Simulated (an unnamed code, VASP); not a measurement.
# Sr: VASP beside the unnamed code

```
Sr
1.0
     4.18852    0.00000    0.00000
    -2.09426    3.62737    0.00000
     0.00000    0.00000    6.87278
Sr
2
Direct
  0.33333 0.66667 0.25000
  0.66667 0.33333 0.75000
```

Alike in both runs: functional PBEsol; k mesh 12 × 12 × 6; occupations gaussian, width 0.1 eV; no spin polarisation.

The unnamed code relaxed the structure, and its values are those at the end. VASP's run is a single point on that final structure, the one shown.

|  | VASP | unnamed code |
| --- | --- | --- |
| version | VASP 6.6.1 | unnamed code |
| potentials or method | VASP PAW PBE potentials, release 64 (Sr_sv) | scalar-relativistic, plane waves, PAW |
| plane-wave cutoff (eV) | 520 | 420 |
| valence electrons in the cell | 20 | 20 |

|  | VASP | unnamed code | unnamed code less VASP |
| --- | --- | --- | --- |
| gap on the k mesh at the Fermi level (eV) | none | none | - |
| pressure (GPa) | 0.1 | 0.0 | -0.01 |

VASP's potentials were made for PBE, not for PBEsol. A gap of «none» marks a metal or a gap that the smearing closes. With one functional, cell and mesh, what is left measures potentials, basis and numerics.
